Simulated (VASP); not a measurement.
Set up this calculation in VASP 6.6.1, as the native input.

| Quantity | Value |
| --- | --- |
| Task | single point |
| Functional | PBE |
| Potentials or basis | VASP PAW PBE potentials, release 64 (Cm, Si) |
| Cutoff | 520 eV |
| k mesh | 8 × 8 × 8 |
| Occupations | gaussian, width 0.05 eV |
| Spin | no spin polarisation |
| Hubbard terms | Cm f U = 4.0 eV |
| Dipole correction | no |
| Further INCAR settings | ALGO = Normal; EDIFF = 1e-06; NBANDS = 18 |

The structure of CmSi lies in POSCAR:

```
CmSi
1.0
    3.5965916743      0.0000000000      0.0000000000
    0.0000000000      3.5965916743      0.0000000000
    0.0000000000      0.0000000000      3.5965916743
Cm Si
1 1
Direct
    0.0000000000      0.0000000000      0.0000000000
    0.5000000000      0.5000000000      0.5000000000
```

One way to write it, as run:

INCAR

```
PREC = Accurate
ENCUT = 520
EDIFF = 1E-6
ISMEAR = 0
SIGMA = 0.05
LREAL = F
LASPH = T
NELM = 150
ALGO = Normal
ISIF = 2
LWAVE = F
LCHARG = F
LMAXMIX = 6
LDAU = T
LDAUTYPE = 2
LDAUL = 3 -1
LDAUU = 4 0
LDAUJ = 0 0
LDAUPRINT = 1
GGA = PE
NBANDS = 18
```

KPOINTS

```
regular mesh
0
Gamma
  8 8 8
```

Potentials or basis: VASP PAW PBE potentials, release 64 (Cm, Si).

Run with:

```console
$ cat potpaw_PBE.64/Cm/POTCAR potpaw_PBE.64/Si/POTCAR > POTCAR
$ mpirun -np 1 vasp_std > vasp.out
```

It gave:

```yaml
Pressure: -6.9 GPa
Band_gap_on_the_k_mesh: zero (bands 11 and 12 overlap by 1.18 eV)
```

Caveat: the cell stands under tension; spin-orbit coupling is left out, which moves the levels of the heavy elements; U without spin polarisation on a metal has little footing; the U is typed as a test and isn't derived for this compound.

Wall time 28 s on 1 thread of Intel(R) Xeon(R) 6975P-C (Granite Rapids), with other jobs on the host, peak memory 0.19 GiB.
